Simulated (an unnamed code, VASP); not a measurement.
# CaO in VASP and in the unnamed code

```
Ca O
1.0
     0.00000    2.35449    2.35449
     2.35449    0.00000    2.35449
     2.35449    2.35449    0.00000
Ca O
1 1
Cartesian
  0.0000 0.0000 0.0000
  2.3545 2.3545 2.3545
```

Alike in both runs: task single point; functional r2SCAN; dispersion D3(BJ); k mesh 10 × 10 × 10; occupations fermi-dirac, width 0.05 eV; no spin polarisation.

```csv
,VASP,unnamed code
version,VASP 6.6.1,unnamed code
potentials or method,"VASP PAW PBE potentials, release 64 (Ca_sv, O_h)",unnamed-code PAW
plane-wave cutoff (eV),1480,500
valence electrons in the cell,16,16
```

The unnamed code gave:

* gap on the k mesh at the Fermi level (eV): 4.18
* least direct gap on the mesh (eV): 4.54
* pressure (GPa): 5.4

Problem. What did VASP give for the same quantities?

Solution. gap on the k mesh at the Fermi level (eV): 4.17; least direct gap on the mesh (eV): 4.52; pressure (GPa): 6.6.

VASP's potentials were made for PBE, not for r2SCAN.

Time and hardware:

|  | VASP | unnamed code |
| --- | --- | --- |
| wall time | not given | 1.6 s |
| run on | 1 core | 2 threads |
| processor | Intel Xeon Platinum 8488C (Sapphire Rapids) | Arm Neoverse V1 |
| launch command | `mpirun -np 1 vasp_std > vasp.out` | `dft run input.yaml --threads 2 --pin off --max-ram 5120MiB --backend cpu --events-out ev --progress --plain --runs-dir out` |

Each time is that of a single run on a host shared with other jobs, which can slow it. A run may also have computed things that aren't shown. The unnamed code was a development build. These times show the scale of the cost.
